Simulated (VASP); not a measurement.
# Te2Mo in VASP: a series of runs

Te2Mo is run at these levels: PBE+D3(BJ); tasks: single point.

Program: VASP 6.6.1. These are calculated values, not measurements. Logs are shortened: lines on timing, memory, paths and dates and some standing lists are left out, and cuts for length are marked.

## 1. The cell of the first run

The cell holds a slab with vacuum, 3 atoms: a = 3.435 Å, b = 3.435 Å, c = 32.000 Å, α = 90.00°, β = 90.00°, γ = 120.00°.

## 2. Single point, PBE+D3(BJ)

Contents of INCAR:

```
ALGO = Normal
DIPOL = 0.5 0.5 0.500
EDIFF = 1E-6
ENCUT = 400
GGA = PE
GGA_COMPAT = F
IDIPOL = 3
ISIF = 2
ISMEAR = 0
IVDW = 12
LASPH = T
LCHARG = T
LDIPOL = T
LELF = T
LREAL = F
LVACPOTAV = T
LVHAR = T
LWAVE = F
NBANDS = 20
NELM = 120
NELMDL = -8
PREC = Accurate
SIGMA = 0.02
```

Contents of KPOINTS:

```
k-points
0
Gamma
  9 9 1
```

Contents of POSCAR:

```
Te2Mo
1.0
    3.4350000000      0.0000000000      0.0000000000
   -1.7175000000      2.9747972620      0.0000000000
    0.0000000000      0.0000000000     32.0000000000
Mo Te
1 2
Direct
    0.0000000000      0.0000000000      0.5000000000
    0.3333333333      0.6666666667      0.5552968750
    0.3333333333      0.6666666667      0.4447031250
```

Potentials or basis: VASP PAW PBE potentials, release 64 (Mo_sv, Te).

Run with:

```
cat potpaw_PBE.64/Mo_sv/POTCAR potpaw_PBE.64/Te/POTCAR > POTCAR
mpirun -np 1 vasp_std > vasp.out
```

OUTCAR:

```text
EDIFF = 1E-6
   ENCUT = 400
   GGA = PE
   ISIF = 2
   ISMEAR = 0
   IVDW = 12
   LASPH = T
   LREAL = F
   NELM = 120
   NELMDL = -8
   PREC = Accurate
 IVDW          = 12

 ion  position               nearest neighbor table
   1  0.000  0.000  0.500-   2 2.66   3 2.66   2 2.66   3 2.66   2 2.66   3 2.66
   2  0.333  0.667  0.555-   1 2.66   1 2.66   1 2.66   3 3.54
   3  0.333  0.667  0.445-   1 2.66   1 2.66   1 2.66   2 3.54

  LATTYP: Found a hexagonal cell.
 ALAT       =     3.4350000000
 C/A-ratio  =     9.3158660844

  Lattice vectors:

 A1 = (   3.4350000000,   0.0000000000,   0.0000000000)
 A2 = (  -1.7175000000,   2.9747972620,   0.0000000000)
 A3 = (   0.0000000000,   0.0000000000,  32.0000000000)

Analysis of symmetry for initial positions (statically):
=====================================================================
 Subroutine PRICEL returns:
 Original cell was already a primitive cell.

 Routine SETGRP: Setting up the symmetry group for a
 hexagonal supercell.

 Subroutine GETGRP returns: Found 12 space group operations
 (whereof 12 operations were pure point group operations)
 out of a pool of 24 trial point group operations.

The static configuration has the point symmetry D_3h.

Analysis of symmetry for dynamics (positions and initial velocities):
=====================================================================
 Subroutine PRICEL returns:
 Original cell was already a primitive cell.

 Routine SETGRP: Setting up the symmetry group for a
 hexagonal supercell.

 Subroutine GETGRP returns: Found 12 space group operations
 (whereof 12 operations were pure point group operations)
 out of a pool of 24 trial point group operations.

The dynamic configuration has the point symmetry D_3h.

 Subroutine INISYM returns: Found 12 space group operations
 (whereof 12 operations are pure point group operations),
 and found     1 'primitive' translations

----------------------------------------------------------------------------------------

                                     Primitive cell

  volume of cell :     326.9897

  direct lattice vectors                    reciprocal lattice vectors
     3.435000000  0.000000000  0.000000000     0.291120815  0.168078681  0.000000000
    -1.717500000  2.974797262  0.000000000     0.000000000  0.336157362  0.000000000
     0.000000000  0.000000000 32.000000000     0.000000000  0.000000000  0.031250000

  length of vectors
     3.435000000  3.435000000 32.000000000     0.336157362  0.336157362  0.031250000

  position of ions in fractional coordinates (direct lattice)
     0.000000000  0.000000000  0.500000000
     0.333333333  0.666666667  0.555296875
     0.333333333  0.666666667  0.444703125

  ion indices of the primitive-cell ions
   primitive index   ion index
                 1           1
                 2           2
                 3           3

----------------------------------------------------------------------------------------

 KPOINTS: k-points

Automatic generation of k-mesh.
 Grid dimensions read from file:
 generate k-points for:    9    9    1

 Generating k-lattice:

  Cartesian coordinates                     Fractional coordinates (reciprocal lattice)
     0.032346757  0.018675409  0.000000000     0.111111111 -0.000000000  0.000000000
     0.000000000  0.037350818  0.000000000     0.000000000  0.111111111  0.000000000
     0.000000000  0.000000000  0.031250000     0.000000000  0.000000000  1.000000000

  Length of vectors
     0.037350818  0.037350818  0.031250000

  Shift w.r.t. Gamma in fractional coordinates (k-lattice)
     0.000000000  0.000000000  0.000000000

 Subroutine IBZKPT returns following result:
 ===========================================

 Found     12 irreducible k-points:

 Following reciprocal coordinates:
            Coordinates               Weight
  0.000000  0.000000  0.000000      1.000000
  0.111111 -0.000000  0.000000      6.000000
  0.222222 -0.000000  0.000000      6.000000
  0.333333  0.000000  0.000000      6.000000
  0.444444 -0.000000  0.000000      6.000000
  0.111111  0.111111  0.000000      6.000000
  0.222222  0.111111  0.000000     12.000000
  0.333333  0.111111  0.000000     12.000000
  0.444444  0.111111  0.000000      6.000000
  0.222222  0.222222  0.000000      6.000000
  0.333333  0.222222  0.000000     12.000000
  0.333333  0.333333  0.000000      2.000000
   k-points           NKPTS =     12   k-points in BZ     NKDIM =     12   number of bands    NBANDS=     20
   number of dos      NEDOS =    301   number of ions     NIONS =      3
   total plane-waves  NPLWV = 120960
   dimension x,y,z NGX =    24 NGY =   24 NGZ =  210
   dimension x,y,z NGXF=    48 NGYF=   48 NGZF=  420
   ions per type =               1   2
   NGX,Y,Z   is equivalent  to a cutoff of  11.62, 11.62, 10.91 a.u.
   NGXF,Y,Z  is equivalent  to a cutoff of  23.23, 23.23, 21.82 a.u.
 SYSTEM =  unknown system
   PREC   = accura    normal or accurate (medium, high low for compatibility)
   ISTART =      0    job   : 0-new  1-cont  2-samecut
   ICHARG =      2    charge: 1-file 2-atom 10-const
   ISPIN  =      1    spin polarized calculation?
   LNONCOLLINEAR =      F non collinear calculations
   LSORBIT =      F    spin-orbit coupling
   LASPH  =      T    aspherical Exc in radial PAW
   ENCUT  =  400.0 eV  29.40 Ry    5.42 a.u.   5.60  5.60 52.18*2*pi/ulx,y,z
   NELM   =    120;   NELMIN=  2; NELMDL= -8     # of ELM steps
   EDIFF  = 0.1E-05   stopping-criterion for ELM
   LREAL  =      F    real-space projection
   EDIFFG = 0.1E-04   stopping-criterion for IOM
   NSW    =      0    number of steps for IOM
   IBRION =     -1    ionic relax: 0-MD 1-quasi-New 2-CG
   NFREE  =      0    steps in history (QN), initial steepest desc. (CG)
   ISIF   =      2    stress and relaxation
   ISYM   =      2    0-nonsym 1-usesym 2-fastsym
   POTIM  = 0.5000    time-step for ionic-motion
   TEBEG  =    0.0;   TEEND  =   0.0 temperature during run
   PSTRESS=    0.0 pullay stress
   NELECT =      26.0000    total number of electrons
   NUPDOWN=      -1.0000    fix difference up-down
   EMIN   =  10.00;   EMAX   =-10.00  energy-range for DOS
   EFERMI =   0.00;   METHOD = LEGACY
   ISMEAR =     0;   SIGMA  =   0.02  broadening in eV -4-tet -1-fermi 0-gaus
   EFERMI_NEDOS =   21; number of points for ismear=-14 and -15
   IALGO  =     38    algorithm
   IMIX   =      4    mixing-type and parameters
     AMIX     =   0.40;   BMIX     =  1.00
     AMIX_MAG =   1.60;   BMIX_MAG =  1.00
  volume/ion in A,a.u.               =     109.00       735.55
  Fermi-wavevector in a.u.,A,eV,Ry     =   0.703971  1.330312  6.742704  0.495575
  Thomas-Fermi vector in A             =   1.789086
   LORBIT       =      0    0 simple, 1 ext, 2 COOP (PROOUT), +10 PAW based schemes
   GGA     = PE    functional components
   LHFCALC =     F    Hartree Fock is set to
   AEXX    =    0.0000 exact exchange contribution
   IVDW    =    12    specifies the selected vdW correction
   LEPSILON=     F    determine dielectric tensor
   LRPA    =     F    only Hartree local field effects (RPA)
 non-spin polarized calculation
 Gauss-broadening in eV      SIGMA  =   0.02
  energy-cutoff  :      400.00
  volume of cell :      326.99
 maximum number of plane-waves:      5997
 NGX is ok and might be reduce to    24
   NGX = 11   NGY = 11   NGZ =105

 dipolmoment           0.000000      0.000000      0.000000 electrons x Angstroem

 number of electron      26.0000003 magnetization

 dipolmoment           0.000000      0.000000     -0.000000 electrons x Angstroem

 Free energy of the ion-electron system (eV)
  ---------------------------------------------------
  ext. energy  EPLUGINS =         0.00000000
  ---------------------------------------------------
  free energy    TOTEN  =       -17.83122337 eV

  energy without entropy =      -17.83122337  energy(sigma->0) =      -17.83122337

 E-fermi :  -1.8564     XC(G=0):  -2.6966

 val. band max:       -1.9659512849   @ k =   0.3333   0.3333   0.0000
 cond. band min:      -0.6774511006   @ k =   0.3333   0.3333   0.0000
 fundamental gap:      1.2885001843
 Fermi energy:        -1.8563660987

 k-point     1 :       0.0000    0.0000    0.0000
  band No.  band energies     occupation
      1     -62.4713      2.00000
      2     -36.7086      2.00000
      3     -36.5225      2.00000
      4     -36.5225      2.00000
      5     -14.9912      2.00000
      6     -13.9101      2.00000
[... 12 lines left out ...]
     19       2.4993      0.00000
     20       2.9972      0.00000

 k-point     2 :       0.1111   -0.0000    0.0000
  band No.  band energies     occupation
      1     -62.4696      2.00000
      2     -36.7038      2.00000
      3     -36.5432      2.00000
      4     -36.5272      2.00000
      5     -14.7997      2.00000
      6     -13.7806      2.00000
[... 12 lines left out ...]
     19       2.7202      0.00000
     20       3.2100      0.00000

 k-point     3 :       0.2222   -0.0000    0.0000
  band No.  band energies     occupation
      1     -62.4654      2.00000
      2     -36.6916      2.00000
      3     -36.5955      2.00000
      4     -36.5392      2.00000
      5     -14.2561      2.00000
      6     -13.4138      2.00000
[... 12 lines left out ...]
     19       3.3499      0.00000
     20       3.8296      0.00000

 k-point     4 :       0.3333    0.0000    0.0000
  band No.  band energies     occupation
      1     -62.4606      2.00000
      2     -36.6777      2.00000
      3     -36.6541      2.00000
      4     -36.5527      2.00000
      5     -13.4777      2.00000
      6     -12.8987      2.00000
[... 153 lines left out ...]
 k-point    11 :       0.3333    0.2222    0.0000
  band No.  band energies     occupation
      1     -62.4561      2.00000
      2     -36.6716      2.00000
      3     -36.6646      2.00000
      4     -36.6033      2.00000
      5     -12.5113      2.00000
      6     -12.2631      2.00000
[... 12 lines left out ...]
     19       4.6260      0.00000
     20       5.2190      0.00000

 k-point    12 :       0.3333    0.3333    0.0000
  band No.  band energies     occupation
      1     -62.4552      2.00000
      2     -36.6622      2.00000
      3     -36.6559      2.00000
      4     -36.6317      2.00000
      5     -12.3059      2.00000
      6     -12.1217      2.00000
[... 12 lines left out ...]
     19       3.3719      0.00000
     20       5.5271      0.00000

------------------------ aborting loop because EDIFF is reached ----------------------------------------

 vacuum level on the upper side and lower side of the slab       (xc-potential included)        -0.123        -0.123

 Edisp (eV)   -1.26497

 E8    (eV) :    -0.6160

  FORCE on cell =-STRESS in cart. coord.  units (eV):
  Direction    XX          YY          ZZ          XY          YZ          ZX
  --------------------------------------------------------------------------------------
  -------------------------------------------------------------------------------------
  Total       2.94703     2.94703     3.96469     0.00000     0.00000    -0.00000
  in kB      14.43982    14.43982    19.42612     0.00000     0.00000    -0.00000
  external pressure =       16.10 kB  Pullay stress =        0.00 kB

 VOLUME and BASIS-vectors are now :
 -----------------------------------------------------------------------------
  energy-cutoff  :      400.00
  volume of cell :      326.99
      direct lattice vectors                 reciprocal lattice vectors
     3.435000000  0.000000000  0.000000000     0.291120815  0.168078681  0.000000000
    -1.717500000  2.974797262  0.000000000     0.000000000  0.336157362  0.000000000
     0.000000000  0.000000000 32.000000000     0.000000000  0.000000000  0.031250000

 POSITION                                       TOTAL-FORCE (eV/Angst)
 -----------------------------------------------------------------------------------
      0.00000      0.00000     16.00000        -0.000000      0.000000     -0.000000
     -0.00000      1.98320     17.76950         0.000000     -0.000000      1.152580
     -0.00000      1.98320     14.23050        -0.000000     -0.000000     -1.152580
 -----------------------------------------------------------------------------------
    total drift:                                0.000000     -0.000000     -0.000000

  FREE ENERGIE OF THE ION-ELECTRON SYSTEM (eV)
  ---------------------------------------------------
  free  energy   TOTEN  =       -19.0961979617 eV

  energy  without entropy=      -19.0961979617  energy(sigma->0) =      -19.09619796

 vacuum level on the upper side and lower side of the slab         2.945         2.945
```

Wall time 53 s (1 thread of Intel Xeon 6975P-C (Granite Rapids), shared host); peak memory 0.36 GiB.

Results:

| Item | Value |
| --- | --- |
| Free energy | -19.0962 eV |
| Largest force | 1.153 eV/Å |
| Band gap on the k mesh | 1.29 eV, direct |
| Dispersion energy per atom | -0.422 eV |
| Ionisation potential of the upper face | 4.91 eV |

Forces in eV/Å, atoms in the order of the input:
```
Mo   0.000  0.000  0.000
Te   0.000  0.000  1.153
Te   0.000  0.000 -1.153
```

Levels at points of the mesh, in eV from the valence-band top:
```tsv
k point	band 9	band 10	band 11	band 12	band 13	band 14	band 15	band 16	band 17	band 18
(0.00, 0.00, 0.00)	-1.73	-1.73	-0.86	-0.86	-0.60	3.54	3.54	3.91	3.91	4.26
```

Caveat: spin-orbit coupling is left out, which moves the levels of the heavy elements.

## 3. Single point, PBE+D3(BJ)

Contents of INCAR:

```
SYSTEM = Te2Mo
ALGO = Normal ; DIPOL = 0.5 0.5 0.500
EDIFF = 1E-6 ; ENCUT = 400
GGA = PE ; GGA_COMPAT = .FALSE.
IDIPOL = 3 ; ISIF = 2
ISMEAR = 0 ; IVDW = 12
LASPH = .TRUE. ; LCHARG = .FALSE.
LDIPOL = .TRUE. ; LREAL = .FALSE.
LWAVE = .FALSE. ; NBANDS = 20
NELM = 120 ; NELMDL = -8
PREC = Accurate ; SIGMA = 0.02
```

Contents of KPOINTS:

```
k-points
0
G
  9 9 1
  0 0 0
```

Contents of POSCAR:

```
Te2Mo
1.0
    3.4350000000      0.0000000000      0.0000000000
   -1.7175000000      2.9747972620      0.0000000000
    0.0000000000      0.0000000000     32.0000000000
Mo Te
1 2
Direct
    0.0000000000      0.0000000000      0.5000000000
    0.3333333333      0.6666666667      0.5582500000
    0.3333333333      0.6666666667      0.4417500000
```

Potentials or basis: VASP PAW PBE potentials, release 64 (Mo_sv, Te).

Run with:

```
cat potpaw_PBE.64/Mo_sv/POTCAR potpaw_PBE.64/Te/POTCAR > POTCAR
mpirun -np 1 vasp_std > vasp.out
```

It took 54 s on 1 thread of Intel Xeon 6975P-C (Granite Rapids), shared host; peak memory 0.36 GiB.

The run converged. Its results:

| Item | Value |
| --- | --- |
| Free energy | -19.1751 eV |
| Largest force | 0.256 eV/Å |
| Band gap on the k mesh | 1.18 eV, indirect (least direct gap 1.38 eV) |
| Dispersion energy per atom | -0.412 eV |

Forces in eV/Å, atoms in the order of the input:
```
Mo   0.000  0.000  0.000
Te   0.000  0.000 -0.256
Te   0.000  0.000  0.256
```

Levels at points of the mesh, in eV from the valence-band top:
| k point | band 10 | band 11 | band 12 | band 13 | band 14 | band 15 | band 16 | band 17 |
| --- | --- | --- | --- | --- | --- | --- | --- | --- |
| (0.00, 0.00, 0.00) | -1.42 | -0.84 | -0.66 | -0.66 | 3.41 | 3.41 | 3.64 | 3.64 |

Caveat: spin-orbit coupling is left out, which moves the levels of the heavy elements.
